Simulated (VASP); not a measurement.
# TaN (I4/mmm) in VASP: notebook, part 2 of 2

VASP 6.6.1.

### Step 3. Electric field gradients, PBE (zz strain of +1 %)

INCAR

```
PREC     = Accurate       # precision mode
ENCUT    = 520            # plane-wave cutoff, eV
EDIFF    = 1E-8           # SCF threshold, eV
ISMEAR   = -1             # smearing method
SIGMA    = 0.02           # smearing width, eV
LREAL    = False          # projectors in reciprocal space
LASPH    = True           # aspherical terms in the spheres
NELM     = 120            # most SCF steps
ALGO     = Normal         # electronic algorithm
ISIF     = 2              # what is computed and relaxed
LWAVE    = False          # write WAVECAR
LCHARG   = False          # write CHGCAR
GGA      = PE             # functional
LEFG     = True         
NBANDS   = 15             # bands
GGA_COMPAT= False
```

KPOINTS

```
Automatic mesh
0
Gamma
  9 9 9
```

POSCAR

```
TaN
1.0
    0.0000000000      2.1790000000      2.2007900000
    2.1790000000      0.0000000000      2.2007900000
    2.1790000000      2.1790000000      0.0000000000
Ta N
1 1
Direct
    0.5000000000      0.5000000000      0.5000000000
    0.0000000000      0.0000000000      0.0000000000
```

Potentials or basis: VASP PAW PBE potentials, release 64 (Ta_pv, N).

Command:

```
> cat potpaw_PBE.64/Ta_pv/POTCAR potpaw_PBE.64/N/POTCAR > POTCAR
> mpirun -np 1 vasp_std > vasp.out
```

OUTCAR:

```text
PREC = Accurate
   ENCUT = 520
   EDIFF = 1E-8
   ISMEAR = -1
   LREAL = False
   LASPH = True
   NELM = 120
   ISIF = 2
   GGA = PE

 ion  position               nearest neighbor table
   1  0.500  0.500  0.500-   2 2.18   2 2.18   2 2.18   2 2.18   2 2.20   2 2.20
   2  0.000  0.000  0.000-   1 2.18   1 2.18   1 2.18   1 2.18   1 2.20   1 2.20

  LATTYP: Found a body centered tetragonal cell.
 ALAT       =     3.0815713524
 C/A-ratio  =     1.4283556980

  Lattice vectors:

 A1 = (  -2.1790000000,   0.0000000000,   2.2007900000)
 A2 = (   2.1790000000,   0.0000000000,   2.2007900000)
 A3 = (   0.0000000000,   2.1790000000,  -2.2007900000)

Analysis of symmetry for initial positions (statically):
=====================================================================
 Subroutine PRICEL returns:
 Original cell was already a primitive cell.

 Routine SETGRP: Setting up the symmetry group for a
 body centered tetragonal supercell.

 Subroutine GETGRP returns: Found 16 space group operations
 (whereof 16 operations were pure point group operations)
 out of a pool of 16 trial point group operations.

The static configuration has the point symmetry D_4h.

Analysis of symmetry for dynamics (positions and initial velocities):
=====================================================================
 Subroutine PRICEL returns:
 Original cell was already a primitive cell.

 Routine SETGRP: Setting up the symmetry group for a
 body centered tetragonal supercell.

 Subroutine GETGRP returns: Found 16 space group operations
 (whereof 16 operations were pure point group operations)
 out of a pool of 16 trial point group operations.

The dynamic configuration has the point symmetry D_4h.

 Subroutine INISYM returns: Found 16 space group operations
 (whereof 16 operations are pure point group operations),
 and found     1 'primitive' translations

----------------------------------------------------------------------------------------

                                     Primitive cell

  volume of cell :      20.8989

  direct lattice vectors                    reciprocal lattice vectors
     0.000000000  2.179000000  2.200790000    -0.229463056  0.229463056  0.227191145
     2.179000000  0.000000000  2.200790000     0.229463056 -0.229463056  0.227191145
     2.179000000  2.179000000  0.000000000     0.229463056  0.229463056 -0.227191145

  length of vectors
     3.097017537  3.097017537  3.081571352     0.396134327  0.396134327  0.396134327

  position of ions in fractional coordinates (direct lattice)
     0.500000000  0.500000000  0.500000000
     0.000000000  0.000000000  0.000000000

  ion indices of the primitive-cell ions
   primitive index   ion index
                 1           1
                 2           2

----------------------------------------------------------------------------------------

 KPOINTS: Automatic mesh

Automatic generation of k-mesh.
 Grid dimensions read from file:
[... 76 lines left out ...]
   NELECT =      16.0000    total number of electrons
   NUPDOWN=      -1.0000    fix difference up-down
   EMIN   =  10.00;   EMAX   =-10.00  energy-range for DOS
   EFERMI =   0.00;   METHOD = LEGACY
   ISMEAR =    -1;   SIGMA  =   0.02  broadening in eV -4-tet -1-fermi 0-gaus
   EFERMI_NEDOS =   21; number of points for ismear=-14 and -15
   IALGO  =     38    algorithm
   IMIX   =      4    mixing-type and parameters
     AMIX     =   0.40;   BMIX     =  1.00
     AMIX_MAG =   1.60;   BMIX_MAG =  1.00
  volume/ion in A,a.u.               =      10.45        70.52
  Fermi-wavevector in a.u.,A,eV,Ry     =   1.497639  2.830127 30.516814  2.242923
  Thomas-Fermi vector in A             =   2.609501
   LORBIT       =      0    0 simple, 1 ext, 2 COOP (PROOUT), +10 PAW based schemes
   GGA     = PE    functional components
   LHFCALC =     F    Hartree Fock is set to
   AEXX    =    0.0000 exact exchange contribution
   IVDW    =     0    specifies the selected vdW correction
   LEPSILON=     F    determine dielectric tensor
   LRPA    =     F    only Hartree local field effects (RPA)
 non-spin polarized calculation
  energy-cutoff  :      520.00
  volume of cell :       20.90
 maximum number of plane-waves:       572
   NGX = 11   NGY = 11   NGZ = 11

 number of electron      16.0000001 magnetization

 Free energy of the ion-electron system (eV)
  ---------------------------------------------------
  ext. energy  EPLUGINS =         0.00000000
  ---------------------------------------------------
  free energy    TOTEN  =       -21.80068776 eV

  energy without entropy =      -21.79942440  energy(sigma->0) =      -21.80005608

 E-fermi :   9.6387     XC(G=0): -13.5347

 val. band max:        9.5825305409   @ k =  -0.4444   0.2222   0.1111
 cond. band min:       9.6486891801   @ k =  -0.2222   0.0000   0.2222
 fundamental gap:      0.0661586392
 Fermi energy:         9.6386738738

 k-point     1 :       0.0000    0.0000    0.0000
  band No.  band energies     occupation
      1     -26.0126      2.00000
      2     -26.0006      2.00000
      3     -26.0006      2.00000
      4      -9.2644      2.00000
      5       5.8353      2.00000
      6       5.8817      2.00000
      7       5.8817      2.00000
      8       7.5102      2.00000
      9       7.6289      2.00000
     10       7.6289      2.00000
     11       9.7150      0.04303
     12       9.8828      0.00001
     13      11.4369      0.00000
     14      19.1565      0.00000
[... 401 lines left out ...]
      2     -26.2842      2.00000
      3     -26.2842      2.00000
      4      -7.9737      2.00000
      5       2.7498      2.00000
      6       4.2418      2.00000
      7       5.0605      2.00000
      8       5.0605      2.00000
      9      11.8374      0.00000
     10      13.3191      0.00000
     11      13.3191      0.00000
     12      14.3178      0.00000
     13      17.0335      0.00000
     14      19.0648      0.00000
     15      22.1477      0.00000

 [... further k-points ...]
[... 5 lines left out ...]
  --------------------------------------------------------------------------------------
  -------------------------------------------------------------------------------------
  Total        1.8678416      1.8678416      0.8218444      0.0000000      0.0000000     -0.0000000
  in kB      143.1949064    143.1949064     63.0053041      0.0000000      0.0000000     -0.0000000
  external PRESSURE =     116.4650390 kB  Pullay stress =       0.0000000 kB

 VOLUME and BASIS-vectors are now :
 -----------------------------------------------------------------------------
  energy-cutoff  :      520.00
  volume of cell :       20.90
      direct lattice vectors                 reciprocal lattice vectors
     0.000000000  2.179000000  2.200790000    -0.229463056  0.229463056  0.227191145
     2.179000000  0.000000000  2.200790000     0.229463056 -0.229463056  0.227191145
     2.179000000  2.179000000  0.000000000     0.229463056  0.229463056 -0.227191145

 POSITION                                       TOTAL-FORCE (eV/Angst)
 -----------------------------------------------------------------------------------
      2.17900      2.17900      2.20079         0.000000     -0.000000      0.000000
      0.00000      0.00000      0.00000        -0.000000      0.000000     -0.000000
 -----------------------------------------------------------------------------------
    total drift:                                0.000000     -0.000000     -0.000000

  FREE ENERGIE OF THE ION-ELECTRON SYSTEM (eV)
  ---------------------------------------------------
  free  energy   TOTEN  =       -21.8006877552 eV

  energy  without entropy=      -21.7994244039  energy(sigma->0) =      -21.80005608

 Electric field gradients (V/A^2)
---------------------------------------------------------------------
 ion       V_xx      V_yy      V_zz      V_xy      V_xz      V_yz
---------------------------------------------------------------------
   1     -22.909   -22.909    45.817     0.000     0.000     0.000
   2      -1.737    -1.737     3.474     0.000     0.000     0.000
---------------------------------------------------------------------

 Electric field gradients after diagonalization (V/A^2)
 (convention: |V_zz| > |V_xx| > |V_yy|)
----------------------------------------------------------------------
 ion       V_xx      V_yy      V_zz     asymmetry (V_yy - V_xx)/ V_zz
----------------------------------------------------------------------
   1     -22.909   -22.908    45.817       0.000
   2      -1.737    -1.737     3.474       0.000
----------------------------------------------------------------------

           NMR quadrupolar parameters

 Cq : quadrupolar parameter    Cq=e*Q*V_zz/h
 eta: asymmetry parameters     (V_yy - V_xx)/ V_zz
 Q  : nuclear electric quadrupole moment in mb (millibarn)
----------------------------------------------------------------------
 ion       Cq(MHz)       eta       Q (mb)
----------------------------------------------------------------------
   1       0.111       0.000       1.000
   2       0.008       0.000       1.000
----------------------------------------------------------------------
```

Wall time 65 s (1 thread of Intel Xeon 8259CL, shared host); peak memory 0.13 GiB.

Results:

| Property | Result |
| --- | --- |
| Free energy | -21.8007 eV |
| Pressure | 11.6 GPa |
| Band gap on the k mesh | zero (bands 8 and 9 overlap by 3.70 eV) |
| Largest electric field gradient by atom | Ta +45.8; N +3.5 V/Å² |

Levels at points of the mesh, in eV from the Fermi level:
```csv
k point,band 5,band 6,band 7,band 8,band 9,band 10,band 11,band 12
"(0.00, 0.00, 0.00)",-3.80,-3.76,-3.76,-2.13,-2.01,-2.01,0.08,0.24
```

Electric field gradients, principal values (V/Å²):
```csv
atom,least,middle,greatest (by size)
1 Ta,-22.908,-22.909,45.817
2 N,-1.737,-1.737,3.474
```

Caveat: the cell differs from its parent crystal (zz strain of +1 %); the stress differs along the axes, from 6 to 14 GPa; without QUAD_EFG the Cq values of the log hold for a quadrupole moment of 1 mb, not for the nuclei; spin-orbit coupling is left out, which moves the levels of the heavy elements.

The gap in the log of VASP goes by the Fermi energy; the results here count the filled bands.